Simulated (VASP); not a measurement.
# Cs3B4 (P-43m) in VASP: single point with PBE

Aim: the single point of Cs3B4 with PBE.

All numbers are computed with VASP 6.6.1; they aren't measurements. Logs are shortened: lines on timing, memory, paths and dates and some standing lists are left out, and cuts for length are marked.

## Step 1: The cell of the first run

The structure is cubic, space group P-43m (No. 215). Conventional cell: a = 5.845 Å, b = 5.845 Å, c = 5.845 Å, α = 90.00°, β = 90.00°, γ = 90.00°. Cs (site symmetry -42m) has 4 B at 2.64 Å within 3.5 Å. B (site symmetry 3m) has 3 Cs at 2.64 Å within 3.5 Å.

The cell was generated, and may not be a known phase.

## Step 2: Single point, PBE

INCAR

```
ALGO = Normal
EDIFF = 1E-6
ENCUT = 500
GGA = PE
GGA_COMPAT = F
ISIF = 2
ISMEAR = 0
LASPH = T
LCHARG = F
LREAL = F
LWAVE = F
NBANDS = 28
NELM = 120
PREC = Accurate
SIGMA = 0.1
```

KPOINTS

```
k-points
0
Gamma
  4 4 4
```

POSCAR

```
Cs3B4
1.0
    5.8449203400      0.0000000000      0.0000000000
    0.0000000000      5.8449203400      0.0000000000
    0.0000000000      0.0000000000      5.8449203400
Cs B
3 4
Direct
    0.0000000000      0.0000000000      0.5000000000
    0.5000000000      0.0000000000      0.0000000000
    0.0000000000      0.5000000000      0.0000000000
    0.7206873300      0.7206873300      0.7206873300
    0.2793126700      0.2793126700      0.7206873300
    0.2793126700      0.7206873300      0.2793126700
    0.7206873300      0.2793126700      0.2793126700
```

Potentials or basis: VASP PAW PBE potentials, release 64 (Cs_sv, B).

The run is started by

```
> cat potpaw_PBE.64/Cs_sv/POTCAR potpaw_PBE.64/B/POTCAR > POTCAR
> mpirun -np 1 vasp_std > vasp.out
```

OUTCAR:

```text
EDIFF = 1E-6
   ENCUT = 500
   GGA = PE
   ISIF = 2
   ISMEAR = 0
   LASPH = T
   LREAL = F
   NELM = 120
   PREC = Accurate

 ion  position               nearest neighbor table
   1  0.000  0.000  0.500-   4 2.64   5 2.64   6 2.64   7 2.64
   2  0.500  0.000  0.000-   4 2.64   5 2.64   6 2.64   7 2.64
   3  0.000  0.500  0.000-   4 2.64   5 2.64   6 2.64   7 2.64
   4  0.721  0.721  0.721-   1 2.64   2 2.64   3 2.64
   5  0.279  0.279  0.721-   1 2.64   2 2.64   3 2.64
   6  0.279  0.721  0.279-   1 2.64   2 2.64   3 2.64
   7  0.721  0.279  0.279-   1 2.64   2 2.64   3 2.64

  LATTYP: Found a simple cubic cell.
 ALAT       =     5.8449203400

  Lattice vectors:

 A1 = (   5.8449203400,   0.0000000000,   0.0000000000)
 A2 = (   0.0000000000,   5.8449203400,   0.0000000000)
 A3 = (   0.0000000000,   0.0000000000,   5.8449203400)

Analysis of symmetry for initial positions (statically):
=====================================================================
 Subroutine PRICEL returns:
 Original cell was already a primitive cell.

 Routine SETGRP: Setting up the symmetry group for a
 simple cubic supercell.

 Subroutine GETGRP returns: Found 24 space group operations
 (whereof 24 operations were pure point group operations)
 out of a pool of 48 trial point group operations.

The static configuration has the point symmetry T_d .

Analysis of symmetry for dynamics (positions and initial velocities):
=====================================================================
 Subroutine PRICEL returns:
 Original cell was already a primitive cell.

 Routine SETGRP: Setting up the symmetry group for a
 simple cubic supercell.

 Subroutine GETGRP returns: Found 24 space group operations
 (whereof 24 operations were pure point group operations)
 out of a pool of 48 trial point group operations.

The dynamic configuration has the point symmetry T_d .

 Subroutine INISYM returns: Found 24 space group operations
 (whereof 24 operations are pure point group operations),
 and found     1 'primitive' translations

----------------------------------------------------------------------------------------

                                     Primitive cell

  volume of cell :     199.6806

  direct lattice vectors                    reciprocal lattice vectors
     5.844920340  0.000000000  0.000000000     0.171088730  0.000000000  0.000000000
     0.000000000  5.844920340  0.000000000     0.000000000  0.171088730  0.000000000
     0.000000000  0.000000000  5.844920340     0.000000000  0.000000000  0.171088730

  length of vectors
     5.844920340  5.844920340  5.844920340     0.171088730  0.171088730  0.171088730

  position of ions in fractional coordinates (direct lattice)
     0.000000000  0.000000000  0.500000000
     0.500000000  0.000000000  0.000000000
     0.000000000  0.500000000  0.000000000
     0.720687330  0.720687330  0.720687330
     0.279312670  0.279312670  0.720687330
     0.279312670  0.720687330  0.279312670
     0.720687330  0.279312670  0.279312670

  ion indices of the primitive-cell ions
   primitive index   ion index
                 1           1
                 2           2
                 3           3
                 4           4
                 5           5
                 6           6
                 7           7

----------------------------------------------------------------------------------------

 KPOINTS: k-points

Automatic generation of k-mesh.
 Grid dimensions read from file:
 generate k-points for:    4    4    4

 Generating k-lattice:

  Cartesian coordinates                     Fractional coordinates (reciprocal lattice)
     0.042772183  0.000000000  0.000000000     0.250000000  0.000000000  0.000000000
     0.000000000  0.042772183  0.000000000     0.000000000  0.250000000  0.000000000
     0.000000000  0.000000000  0.042772183     0.000000000  0.000000000  0.250000000

  Length of vectors
     0.042772183  0.042772183  0.042772183

  Shift w.r.t. Gamma in fractional coordinates (k-lattice)
     0.000000000  0.000000000  0.000000000

 Subroutine IBZKPT returns following result:
 ===========================================

 Found     10 irreducible k-points:

 Following reciprocal coordinates:
            Coordinates               Weight
  0.000000  0.000000  0.000000      1.000000
  0.250000  0.000000  0.000000      6.000000
  0.500000  0.000000  0.000000      3.000000
  0.250000  0.250000  0.000000     12.000000
  0.500000  0.250000  0.000000     12.000000
  0.500000  0.500000  0.000000      3.000000
  0.250000  0.250000  0.250000      8.000000
  0.500000  0.250000  0.250000     12.000000
  0.500000  0.500000  0.250000      6.000000
  0.500000  0.500000  0.500000      1.000000
   k-points           NKPTS =     10   k-points in BZ     NKDIM =     10   number of bands    NBANDS=     28
   number of dos      NEDOS =    301   number of ions     NIONS =      7
   total plane-waves  NPLWV = 110592
   dimension x,y,z NGX =    48 NGY =   48 NGZ =   48
   dimension x,y,z NGXF=    96 NGYF=   96 NGZF=   96
   ions per type =               3   4
   NGX,Y,Z   is equivalent  to a cutoff of  13.65, 13.65, 13.65 a.u.
   NGXF,Y,Z  is equivalent  to a cutoff of  27.31, 27.31, 27.31 a.u.
 SYSTEM =  unknown system
   PREC   = accura    normal or accurate (medium, high low for compatibility)
   ISTART =      0    job   : 0-new  1-cont  2-samecut
   ICHARG =      2    charge: 1-file 2-atom 10-const
   ISPIN  =      1    spin polarized calculation?
   LNONCOLLINEAR =      F non collinear calculations
   LSORBIT =      F    spin-orbit coupling
   LASPH  =      T    aspherical Exc in radial PAW
   ENCUT  =  500.0 eV  36.75 Ry    6.06 a.u.  10.66 10.66 10.66*2*pi/ulx,y,z
   NELM   =    120;   NELMIN=  2; NELMDL= -5     # of ELM steps
   EDIFF  = 0.1E-05   stopping-criterion for ELM
   LREAL  =      F    real-space projection
   EDIFFG = 0.1E-04   stopping-criterion for IOM
   NSW    =      0    number of steps for IOM
   IBRION =     -1    ionic relax: 0-MD 1-quasi-New 2-CG
   NFREE  =      0    steps in history (QN), initial steepest desc. (CG)
   ISIF   =      2    stress and relaxation
   ISYM   =      2    0-nonsym 1-usesym 2-fastsym
   POTIM  = 0.5000    time-step for ionic-motion
   TEBEG  =    0.0;   TEEND  =   0.0 temperature during run
   PSTRESS=    0.0 pullay stress
   NELECT =      39.0000    total number of electrons
   NUPDOWN=      -1.0000    fix difference up-down
   EMIN   =  10.00;   EMAX   =-10.00  energy-range for DOS
   EFERMI =   0.00;   METHOD = LEGACY
   ISMEAR =     0;   SIGMA  =   0.10  broadening in eV -4-tet -1-fermi 0-gaus
   EFERMI_NEDOS =   21; number of points for ismear=-14 and -15
   IALGO  =     38    algorithm
   IMIX   =      4    mixing-type and parameters
     AMIX     =   0.40;   BMIX     =  1.00
     AMIX_MAG =   1.60;   BMIX_MAG =  1.00
  volume/ion in A,a.u.               =      28.53       192.50
  Fermi-wavevector in a.u.,A,eV,Ry     =   0.949841  1.794940 12.275159  0.902199
  Thomas-Fermi vector in A             =   2.078162
   LORBIT       =      0    0 simple, 1 ext, 2 COOP (PROOUT), +10 PAW based schemes
   GGA     = PE    functional components
   LHFCALC =     F    Hartree Fock is set to
   AEXX    =    0.0000 exact exchange contribution
   IVDW    =     0    specifies the selected vdW correction
   LEPSILON=     F    determine dielectric tensor
   LRPA    =     F    only Hartree local field effects (RPA)
 non-spin polarized calculation
 Gauss-broadening in eV      SIGMA  =   0.10
  energy-cutoff  :      500.00
  volume of cell :      199.68
 maximum number of plane-waves:      5112
 NGX is ok and might be reduce to    48

 number of electron      39.0000001 magnetization

 Free energy of the ion-electron system (eV)
  ---------------------------------------------------
  ext. energy  EPLUGINS =         0.00000000
  ---------------------------------------------------
  free energy    TOTEN  =        -7.49150976 eV

  energy without entropy =       -7.44510864  energy(sigma->0) =       -7.46830920

 E-fermi :   2.0287     XC(G=0):  -8.4112

 val. band max:        1.9473348761   @ k =   0.5000   0.2500   0.0000
 cond. band min:       2.0386875416   @ k =   0.5000   0.2500   0.0000
 fundamental gap:      0.0913526655
 Fermi energy:         2.0286517971

 k-point     1 :       0.0000    0.0000    0.0000
  band No.  band energies     occupation
      1     -20.4557      2.00000
      2     -20.1878      2.00000
      3     -20.1878      2.00000
      4      -8.6209      2.00000
      5      -8.6209      2.00000
      6      -8.6209      2.00000
[... 20 lines left out ...]
     27       4.3250      0.00000
     28       4.3251      0.00000

 k-point     2 :       0.2500    0.0000    0.0000
  band No.  band energies     occupation
      1     -20.4225      2.00000
      2     -20.2229      2.00000
      3     -20.1872      2.00000
      4      -8.5424      2.00000
      5      -8.5424      2.00000
      6      -8.4757      2.00000
[... 20 lines left out ...]
     27       3.9800      0.00000
     28       3.9800      0.00000

 k-point     3 :       0.5000    0.0000    0.0000
  band No.  band energies     occupation
      1     -20.3680      2.00000
      2     -20.2791      2.00000
      3     -20.1865      2.00000
      4      -8.4447      2.00000
      5      -8.4447      2.00000
      6      -8.2038      2.00000
[... 20 lines left out ...]
     27       3.5823      0.00000
     28       3.5823      0.00000

 k-point     4 :       0.2500    0.2500    0.0000
  band No.  band energies     occupation
      1     -20.3926      2.00000
      2     -20.2330      2.00000
      3     -20.2070      2.00000
      4      -8.5931      2.00000
      5      -8.4791      2.00000
      6      -8.2871      2.00000
[... 144 lines left out ...]
     27       3.2792      0.00000
     28       3.2908      0.00000

 k-point     9 :       0.5000    0.5000    0.2500
  band No.  band energies     occupation
      1     -20.2765      2.00000
      2     -20.2763      2.00000
      3     -20.2763      2.00000
      4      -8.7417      2.00000
      5      -8.4993      2.00000
      6      -8.3590      2.00000
[... 20 lines left out ...]
     27       3.2388      0.00000
     28       3.2388      0.00000

 k-point    10 :       0.5000    0.5000    0.5000
  band No.  band energies     occupation
      1     -20.2754      2.00000
      2     -20.2754      2.00000
      3     -20.2754      2.00000
      4      -8.8728      2.00000
      5      -8.5206      2.00000
      6      -8.5206      2.00000
[... 20 lines left out ...]
     27       3.0976      0.00000
     28       3.0976      0.00000

------------------------ aborting loop because EDIFF is reached ----------------------------------------

  FORCE on cell =-STRESS in cart. coord.  units (eV):
  Direction    XX          YY          ZZ          XY          YZ          ZX
  --------------------------------------------------------------------------------------
  -------------------------------------------------------------------------------------
  Total        9.0590420      9.0590420      9.0590420     -0.0000000     -0.0000000     -0.0000000
  in kB       72.6870541     72.6870541     72.6870541     -0.0000000     -0.0000000     -0.0000000
  external PRESSURE =      72.6870541 kB  Pullay stress =       0.0000000 kB

 VOLUME and BASIS-vectors are now :
 -----------------------------------------------------------------------------
  energy-cutoff  :      500.00
  volume of cell :      199.68
      direct lattice vectors                 reciprocal lattice vectors
     5.844920340  0.000000000  0.000000000     0.171088730  0.000000000  0.000000000
     0.000000000  5.844920340  0.000000000     0.000000000  0.171088730  0.000000000
     0.000000000  0.000000000  5.844920340     0.000000000  0.000000000  0.171088730

 POSITION                                       TOTAL-FORCE (eV/Angst)
 -----------------------------------------------------------------------------------
      0.00000      0.00000      2.92246        -0.000000     -0.000000     -0.000000
      2.92246      0.00000      0.00000        -0.000000     -0.000000     -0.000000
      0.00000      2.92246      0.00000        -0.000000     -0.000000     -0.000000
      4.21236      4.21236      4.21236        -1.233111     -1.233111     -1.233111
      1.63256      1.63256      4.21236         1.233111      1.233111     -1.233111
      1.63256      4.21236      1.63256         1.233111     -1.233111      1.233111
      4.21236      1.63256      1.63256        -1.233111      1.233111      1.233111
 -----------------------------------------------------------------------------------
    total drift:                                0.000000      0.000000      0.000000

  FREE ENERGIE OF THE ION-ELECTRON SYSTEM (eV)
  ---------------------------------------------------
  free  energy   TOTEN  =        -7.4915097643 eV

  energy  without entropy=       -7.4451086444  energy(sigma->0) =       -7.46830920
```

It took 72 s on 1 thread of Intel Xeon 8259CL, shared host; peak memory 0.32 GiB.

What came out:

```
Free energy            : -7.4915 eV
Pressure               : 7.3 GPa
Largest force          : 2.136 eV/Å
Band gap on the k mesh : zero (an odd number of electrons rules out a gap without spin polarisation)
```

Forces on the atoms (eV/Å):
```
Cs   0.000  0.000  0.000
Cs   0.000  0.000  0.000
Cs   0.000  0.000  0.000
B   -1.233 -1.233 -1.233
B    1.233  1.233 -1.233
B    1.233 -1.233  1.233
B   -1.233  1.233  1.233
```

Caveat: the cell stands under pressure; spin-orbit coupling is left out, which moves the levels of the heavy elements; an odd number of electrons without spin polarisation forces a metal; a magnetic or distorted state may lie lower.

The gap in the log of VASP goes by the Fermi energy; the results here count the filled bands.